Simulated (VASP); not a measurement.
# VO2 (P4_2/mnm) in VASP: a series of runs, part 2 of 2

VASP 6.6.1.

## 3. Single point, SVWN5, collinear spin, ferromagnetic start

This run uses another cell than the first one, of 9.69 Å³/atom.

The input, INCAR:

```
ALGO = Normal
EDIFF = 1E-6
ENCUT = 600
GGA = VW
GGA_COMPAT = F
ISIF = 2
ISMEAR = -1
ISPIN = 2
LASPH = T
LCHARG = F
LMAXMIX = 4
LORBIT = 11
LREAL = F
LWAVE = F
MAGMOM = 2 2 0 0 0 0
NBANDS = 38
NELM = 200
PREC = Accurate
SIGMA = 0.05
```

The input, KPOINTS:

```
k-points
0
Gamma
  6 6 9
```

The input, POSCAR:

```
VO2
1.0
    4.4151925128      0.0000000000      0.0000000000
    0.0000000000      4.4151925128      0.0000000000
    0.0000000000      0.0000000000      2.9823009287
V O
2 4
Direct
    0.5000000000      0.5000000000      0.5000000000
    0.0000000000      0.0000000000      0.0000000000
    0.2003580000      0.7996420000      0.5000000000
    0.7996420000      0.2003580000      0.5000000000
    0.7003580000      0.7003580000      0.0000000000
    0.2996420000      0.2996420000      0.0000000000
```

Potentials or basis: VASP PAW PBE potentials, release 64 (V_sv, O).

On the command line:

```sh
$ cat potpaw_PBE.64/V_sv/POTCAR potpaw_PBE.64/O/POTCAR > POTCAR
$ mpirun -np 1 vasp_std > vasp.out
```

OUTCAR:

```text
EDIFF = 1E-6
   ENCUT = 600
   GGA = VW
   ISIF = 2
   ISMEAR = -1
   ISPIN = 2
   LASPH = T
   LORBIT = 11
   LREAL = F
   NELM = 200
   PREC = Accurate

 ion  position               nearest neighbor table
   1  0.500  0.500  0.500-   3 1.87   4 1.87   5 1.95   6 1.95   5 1.95   6 1.95
   2  0.000  0.000  0.000-   5 1.87   6 1.87   3 1.95   4 1.95   3 1.95   4 1.95
   3  0.200  0.800  0.500-   1 1.87   2 1.95   2 1.95
   4  0.800  0.200  0.500-   1 1.87   2 1.95   2 1.95
   5  0.700  0.700  0.000-   2 1.87   1 1.95   1 1.95
   6  0.300  0.300  0.000-   2 1.87   1 1.95   1 1.95

  LATTYP: Found a simple tetragonal cell.
 ALAT       =     4.4151925128
 C/A-ratio  =     0.6754633960

  Lattice vectors:

 A1 = (   4.4151925128,   0.0000000000,   0.0000000000)
 A2 = (   0.0000000000,   4.4151925128,   0.0000000000)
 A3 = (   0.0000000000,   0.0000000000,   2.9823009287)

Analysis of symmetry for initial positions (statically):
=====================================================================
 Subroutine PRICEL returns:
 Original cell was already a primitive cell.

[... 2137 lines left out ...]
  Total       -0.6984332     -0.6984332     -8.8598948     -0.0000000      0.0000000      0.0000000
  in kB      -19.2479588    -19.2479588   -244.1678035     -0.0000000      0.0000000      0.0000000
  external PRESSURE =     -94.2212404 kB  Pullay stress =       0.0000000 kB

 VOLUME and BASIS-vectors are now :
 -----------------------------------------------------------------------------
  energy-cutoff  :      600.00
  volume of cell :       58.14
      direct lattice vectors                 reciprocal lattice vectors
     4.415192513  0.000000000  0.000000000     0.226490690  0.000000000  0.000000000
     0.000000000  4.415192513  0.000000000     0.000000000  0.226490690  0.000000000
     0.000000000  0.000000000  2.982300929     0.000000000  0.000000000  0.335311568

 POSITION                                       TOTAL-FORCE (eV/Angst)
 -----------------------------------------------------------------------------------
      2.20760      2.20760      1.49115        -0.000000      0.000000      0.000000
      0.00000      0.00000      0.00000        -0.000000      0.000000      0.000000
      0.88462      3.53057      1.49115        -0.212319      0.212319     -0.000000
      3.53057      0.88462      1.49115         0.212319     -0.212319      0.000000
      3.09222      3.09222      0.00000        -0.212319     -0.212319      0.000000
      1.32298      1.32298      0.00000         0.212319      0.212319     -0.000000
 -----------------------------------------------------------------------------------
    total drift:                                0.000000      0.000000      0.000000

  FREE ENERGIE OF THE ION-ELECTRON SYSTEM (eV)
  ---------------------------------------------------
  free  energy   TOTEN  =       -18.0293062278 eV

  energy  without entropy=      -17.9929678269  energy(sigma->0) =      -18.01113703

 total charge

# of ion       s       p       d       tot
------------------------------------------
    1        2.292   6.349   2.939  11.580
    2        2.292   6.349   2.939  11.580
    3        1.556   3.460   0.000   5.016
    4        1.556   3.460   0.000   5.016
    5        1.556   3.460   0.000   5.016
    6        1.556   3.460   0.000   5.016
--------------------------------------------------
tot         10.807  26.539   5.878  43.225

 magnetization (x)

# of ion       s       p       d       tot
------------------------------------------
    1        0.013   0.010   0.977   1.000
    2        0.013   0.010   0.977   1.000
    3       -0.002  -0.030   0.000  -0.032
    4       -0.002  -0.030   0.000  -0.032
    5       -0.002  -0.030   0.000  -0.032
    6       -0.002  -0.030   0.000  -0.032
--------------------------------------------------
tot          0.020  -0.101   1.954   1.872
```

OSZICAR:

```text
N       E                     dE             d eps       ncg     rms          rms(c)
DAV:   1     0.691570771650E+03    0.69157E+03   -0.29454E+04  7600   0.161E+03
DAV:   2     0.170244188388E+02   -0.67455E+03   -0.62910E+03  8030   0.486E+02
DAV:   3    -0.331756044131E+02   -0.50200E+02   -0.49441E+02  8598   0.143E+02
[... 12 lines left out ...]
DAV:  16    -0.180293005364E+02    0.96635E-05   -0.86979E-06  8328   0.235E-02    0.136E-02
DAV:  17    -0.180293072784E+02   -0.67421E-05   -0.70753E-07  4608   0.806E-03    0.806E-03
DAV:  18    -0.180293050186E+02    0.22599E-05   -0.81609E-07  4948   0.826E-03    0.141E-03
DAV:  19    -0.180293070522E+02   -0.20336E-05   -0.13419E-07  4196   0.277E-03    0.520E-04
DAV:  20    -0.180293062278E+02    0.82435E-06   -0.15376E-08  4136   0.115E-03
   1 F= -.18029306E+02 E0= -.18011137E+02  d E =-.363384E-01  mag=     1.9954
```

Wall time 1.9 min (1 thread of Intel Xeon 6975P-C (Granite Rapids), shared host); peak memory 0.28 GiB.

What came out:

```yaml
Free_energy: -18.0293 eV
Pressure: -9.4 GPa
Largest_force: 0.300 eV/Å
Band_gap_on_the_k_mesh: zero (filled and empty bands overlap)
Net_moment: 2.00 μB per cell
Site_moments: V +1.00; O -0.03 μB
Valence_electrons_inside_the_program's_atomic_spheres: V 11.58; O 5.02
```

Forces in eV/Å, atoms in the order of the input:
```
V    0.000  0.000  0.000
V    0.000  0.000  0.000
O   -0.212  0.212  0.000
O    0.212 -0.212  0.000
O   -0.212 -0.212  0.000
O    0.212  0.212  0.000
```

Caveat: the stress differs along the axes, from -24 to -2 GPa; the PAW data sets were made with another functional, which shifts forces and pressure a little; semilocal functionals often make such compounds metallic where correlation or magnetic order opens a gap, which also shifts bond lengths.

## 4. Single point, SVWN5, collinear spin, ferromagnetic start

This run uses another cell than the first one, of 9.90 Å³/atom.

The input, INCAR:

```
SYSTEM = VO2
PREC = Accurate ; ENCUT = 600
EDIFF = 1E-6 ; ISMEAR = -1
SIGMA = 0.05 ; LREAL = .FALSE.
LASPH = .TRUE. ; NELM = 200
ALGO = Normal ; ISIF = 2
LWAVE = .FALSE. ; LCHARG = .FALSE.
ISPIN = 2 ; MAGMOM = 2 2 0 0 0 0
LORBIT = 11 ; LMAXMIX = 4
GGA = VW ; NBANDS = 38
GGA_COMPAT = .FALSE.
```

The input, KPOINTS:

```
Automatic mesh
0
G
  6 6 9
  0 0 0
```

Edit POSCAR of step 3 so:

```diff
@@ -2,5 +2,5 @@
 1.0
-    4.4151925128      0.0000000000      0.0000000000
-    0.0000000000      4.4151925128      0.0000000000
-    0.0000000000      0.0000000000      2.9823009287
+    4.4462864423      0.0000000000      0.0000000000
+    0.0000000000      4.4462864423      0.0000000000
+    0.0000000000      0.0000000000      3.0033037399
 V O
```

On the command line:

```sh
$ cat potpaw_PBE.64/V_sv/POTCAR potpaw_PBE.64/O/POTCAR > POTCAR
$ mpirun -np 1 vasp_std > vasp.out
```

Wall time 1.8 min (1 thread of Intel Xeon 6975P-C (Granite Rapids), shared host); peak memory 0.29 GiB.

Results (log left out):

- Free energy: -17.9409 eV
- Pressure: -14.3 GPa
- Largest force: 0.308 eV/Å
- Band gap on the k mesh: zero (filled and empty bands overlap)
- Net moment: 2.00 μB per cell
- Site moments: V +1.01; O -0.04 μB
- Valence electrons inside the program's atomic spheres: V 11.53; O 5.00

Forces in eV/Å, atoms in the order of the input:
```
V    0.000  0.000  0.000
V    0.000  0.000  0.000
O   -0.218  0.218  0.000
O    0.218 -0.218  0.000
O   -0.218 -0.218  0.000
O    0.218  0.218  0.000
```

Stress tensor (GPa, compression positive):
```
 -7.05   0.00   0.00
  0.00  -7.05   0.00
  0.00   0.00 -28.89
```

Levels at points of the mesh, in eV from the Fermi level:
Spin up:
```
           k point  band 22  band 23  band 24  band 25  band 26  band 27  band 28  band 29  band 30  band 31
(0.00, 0.00, 0.00)    -1.80    -1.80    -1.29    -0.82    -0.53    -0.41    -0.38    -0.38     1.96     1.98
(0.50, 0.00, 0.00)    -3.63    -2.10    -2.10    -0.13    -0.13     0.40     0.40     0.92     0.92     3.45
(0.50, 0.50, 0.00)    -3.06    -2.64    -2.64    -0.76    -0.76    -0.35    -0.35     1.34     1.34     3.44
```
Spin down:
```
           k point  band 22  band 23  band 24  band 25  band 26  band 27
(0.00, 0.00, 0.00)    -1.83    -1.83    -1.34     0.16     0.34     0.47
(0.50, 0.00, 0.00)    -3.49    -2.12    -2.12     0.78     0.78     1.25
(0.50, 0.50, 0.00)    -3.05    -2.62    -2.62     0.18     0.18     0.58
```

Caveat: the stress differs along the axes, from -29 to -7 GPa; the PAW data sets were made with another functional, which shifts forces and pressure a little; semilocal functionals often make such compounds metallic where correlation or magnetic order opens a gap, which also shifts bond lengths.

## 5. The runs side by side

| level | cell | k mesh | gap on the mesh (eV) | pressure (GPa) | moment (μB) | largest force (eV/Å) |
| --- | --- | --- | --- | --- | --- | --- |
| PBE | a = 4.507, b = 4.507, c = 3.044 Å, 6 atoms | 4 × 4 × 6 | none | -8.4 | 2.00 | 0.22 |
| SVWN5 | a = 4.415, b = 4.415, c = 2.982 Å, 6 atoms | 6 × 6 × 9 | none | -9.4 | 2.00 | 0.30 |
| SVWN5 | a = 4.446, b = 4.446, c = 3.003 Å, 6 atoms | 6 × 6 × 9 | none | -14.3 | 2.00 | 0.31 |

Alike in all rows: task single point; potentials or basis VASP PAW PBE potentials, release 64 (V_sv, O); spin collinear, ferromagnetic start; cutoff (eV) 600; smearing fermi-dirac 0.05 eV.

Caveats: semilocal functionals often make such compounds metallic where correlation or magnetic order opens a gap, which also shifts bond lengths; the PAW data sets were made with another functional, which shifts forces and pressure a little (at least some runs); the stress differs along the axes, from -20 to -3 GPa (at least some runs); the stress differs along the axes, from -24 to -2 GPa (at least some runs); the stress differs along the axes, from -29 to -7 GPa (at least some runs).

Absolute energies hang on the potentials; compare differences alone.
